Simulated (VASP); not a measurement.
Here is a VASP 6.6.1 calculation.

Contents of POSCAR:

```
ZnS
1.0
    3.8110000000      0.0000000000      0.0000000000
   -1.9055000000      3.3004228138      0.0000000000
    0.0000000000      0.0000000000      6.2340000000
Zn S
2 2
Direct
    0.6666666667      0.3333333333      0.5000000000
    0.3333333333      0.6666666667      0.0000000000
    0.6666666667      0.3333333333      0.8850000000
    0.3333333333      0.6666666667      0.3850000000
```

The input INCAR.step1:

```
SYSTEM = ZnS
PREC     = Accurate       ! precision mode
ENCUT    = 520            ! plane-wave cutoff, eV
EDIFF    = 1E-5           ! SCF threshold, eV
ISMEAR   = 0              ! smearing method
SIGMA    = 0.01           ! smearing width, eV
LREAL    = .False.        ! projectors in reciprocal space
LASPH    = .True.         ! aspherical terms in the spheres
NELM     = 60             ! most SCF steps
ALGO     = Normal         ! electronic algorithm
ISIF     = 2              ! what is computed and relaxed
LWAVE    = .True.         ! write WAVECAR
LCHARG   = .False.        ! write CHGCAR
NBANDS   = 26             ! bands
GGA      = PE             ! functional
KPAR     = 4
```

INCAR.step2

```
SYSTEM = ZnS
PREC     = Accurate       ! precision mode
ENCUT    = 520            ! plane-wave cutoff, eV
EDIFF    = 1E-7           ! SCF threshold, eV
ISMEAR   = 0              ! smearing method
SIGMA    = 0.01           ! smearing width, eV
LREAL    = .False.        ! projectors in reciprocal space
LASPH    = .True.         ! aspherical terms in the spheres
NELM     = 60             ! most SCF steps
ALGO     = Normal         ! electronic algorithm
ISIF     = 2              ! what is computed and relaxed
LWAVE    = .False.        ! write WAVECAR
LCHARG   = .False.        ! write CHGCAR
GGA      = PE             ! functional
LHFCALC  = .True.         ! exact exchange
HFSCREEN = 0.2079         ! screening, 1/A
PRECFOCK = Normal       
NBANDS   = 26             ! bands
ISTART   = 1            
KPAR     = 4
```

KPOINTS

```
regular mesh
0
Gamma
  6 6 4
  0 0 0
```

Potentials or basis: VASP PAW PBE potentials, release 64 (Zn, S).

Command:

```sh
$ cat potpaw_PBE.64/Zn/POTCAR potpaw_PBE.64/S/POTCAR > POTCAR
$ cp INCAR.step1 INCAR
$ mpirun -np 4 vasp_std > vasp.out
$ cp INCAR.step2 INCAR
$ mpirun -np 4 vasp_std > vasp.out
```

Problem. Estimate the band gap on the k mesh.

Solution. 3.46 eV.

Problem. Predict the largest force.

Solution. 0.328 eV/Å.

Forces in eV/Å, atoms in the order of the input:
```
Zn   0.000  0.000  0.328
Zn   0.000  0.000  0.328
S    0.000  0.000 -0.328
S    0.000  0.000 -0.328
```

Caveat: the PAW data sets were made with another functional, which shifts forces and pressure a little.

Time and hardware: the HSE06 single point behind this (4 atoms in its input) needed 40 min of wall time on 4 MPI ranks of Intel Xeon 6975P-C (Granite Rapids). The host was shared with other jobs.
